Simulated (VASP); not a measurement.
# Li3GeN: single point with PBE

Crystal: Li3GeN.

```
Li Ge N
1.0
     2.76761    1.59788    2.35115
    -2.76761    1.59788    2.35115
     0.00000   -3.19576    2.35115
Li Ge N
3 1 1
Direct
  0.00000 0.00000 0.50000
  0.50000 0.00000 0.00000
  0.00000 0.50000 0.00000
  0.50000 0.50000 0.50000
  0.00000 0.00000 0.00000
```

The cell was generated, and may not be a known phase.

* Program: VASP 6.6.1
* Task: single point
* Functional: PBE
* Potentials or basis: VASP PAW PBE potentials, release 64 (Li_sv, Ge_d, N)
* Cutoff: 750 eV
* k mesh: 4 × 4 × 4
* Occupations: gaussian, width 0.2 eV
* Spin: no spin polarisation

- Pressure: 0.2 GPa
- Band gap on the k mesh: zero (bands 14 and 15 overlap by 3.31 eV)

Stress tensor (GPa, compression positive):
```
 0.61  0.00  0.00
 0.00  0.61  0.00
 0.00  0.00 -0.62
```

Levels at points of the mesh, in eV from the Fermi level:
```csv
k point,band 11,band 12,band 13,band 14,band 15,band 16,band 17,band 18
"(0.00, 0.00, 0.00)",-2.61,-2.61,-2.52,1.75,1.89,1.89,5.26,5.26
"(0.50, 0.00, 0.00)",-1.91,-1.91,-1.67,-0.99,0.94,1.12,4.78,7.34
"(0.50, 0.50, 0.00)",-3.42,-3.38,-1.65,0.86,0.96,1.99,4.74,5.75
"(0.50, 0.50, 0.50)",-2.18,-2.04,-2.04,-1.57,-1.56,-1.56,7.56,8.03
```

Run time: 26 s on 1 thread of Intel(R) Xeon(R) Processor (Emerald Rapids), with other jobs on the host, peak memory 0.22 GiB.

Caveat: the k points lie up to 0.40 Å⁻¹ apart, too coarse for converged energies and pressures of a metal.
